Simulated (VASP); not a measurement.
MoH5: single point with PBE

MoH5:

```xyz
6
Lattice="3.3245 0.0000 0.0000 -1.6623 2.8791 0.0000 0.0000 0.0000 2.9903" Properties=species:S:1:pos:R:3 pbc="T T T"
H     0.0000    1.9194    0.0000
H     1.6623    0.9597    0.0000
H     1.6623    0.0000    1.4951
H     0.8311    1.4396    1.4951
H    -0.8311    1.4396    1.4951
Mo    0.0000    0.0000    0.0000
```

The cell was generated, and may not be a known phase.

- Program: VASP 6.6.1
- Task: single point
- Functional: PBE
- Potentials or basis: VASP PAW PBE potentials, release 64 (H, Mo_sv)
- Cutoff: 500 eV
- k mesh: 6 × 6 × 6
- Occupations: gaussian, width 0.1 eV
- Spin: collinear spin
- Starting moments: [0.0, 0.0, 0.0, 0.0, 0.0, 1.0] μB
- Dipole correction: no
- Further INCAR settings: ALGO = Normal; EDIFF = 1e-06; NBANDS = 22

| Quantity | Value |
| --- | --- |
| Pressure | -0.2 GPa |
| Net moment | 0.00 μB per cell |
| Valence electrons inside the program's atomic spheres | H 0.55, 0.46 (each value once); Mo 12.46 |

Levels at points of the mesh, in eV from the Fermi level:
Spin up:
```csv
k point,band 5,band 6,band 7,band 8,band 9,band 10,band 11,band 12,band 13,band 14
"(0.00, 0.00, 0.00)",-14.17,-5.99,-4.05,-4.05,-1.42,0.73,0.73,4.68,5.52,5.52
"(0.50, 0.00, 0.00)",-10.21,-10.16,-4.47,-1.16,-0.54,0.26,0.35,0.85,1.07,6.32
"(0.00, 0.00, 0.50)",-10.40,-10.06,-2.30,-2.30,-1.54,-1.54,-0.34,1.74,1.74,3.36
"(0.50, 0.00, 0.50)",-9.40,-7.68,-5.92,-5.04,-3.69,0.52,1.47,4.01,5.77,5.90
```
Spin down:
| k point | band 6 | band 7 | band 8 | band 9 | band 10 | band 11 | band 12 | band 13 |
| --- | --- | --- | --- | --- | --- | --- | --- | --- |
| (0.00, 0.00, 0.00) | -5.99 | -4.05 | -4.05 | -1.42 | 0.73 | 0.73 | 4.68 | 5.52 |
| (0.50, 0.00, 0.00) | -10.16 | -4.47 | -1.16 | -0.54 | 0.26 | 0.35 | 0.85 | 1.07 |
| (0.00, 0.00, 0.50) | -10.06 | -2.30 | -2.30 | -1.54 | -1.54 | -0.34 | 1.74 | 1.74 |
| (0.50, 0.00, 0.50) | -7.68 | -5.92 | -5.04 | -3.69 | 0.52 | 1.47 | 4.01 | 5.77 |

Wall time 52 s on 1 thread of Intel Xeon 8259CL, with other jobs on the host, peak memory 0.16 GiB.

Caveat: the k points lie up to 0.36 Å⁻¹ apart.
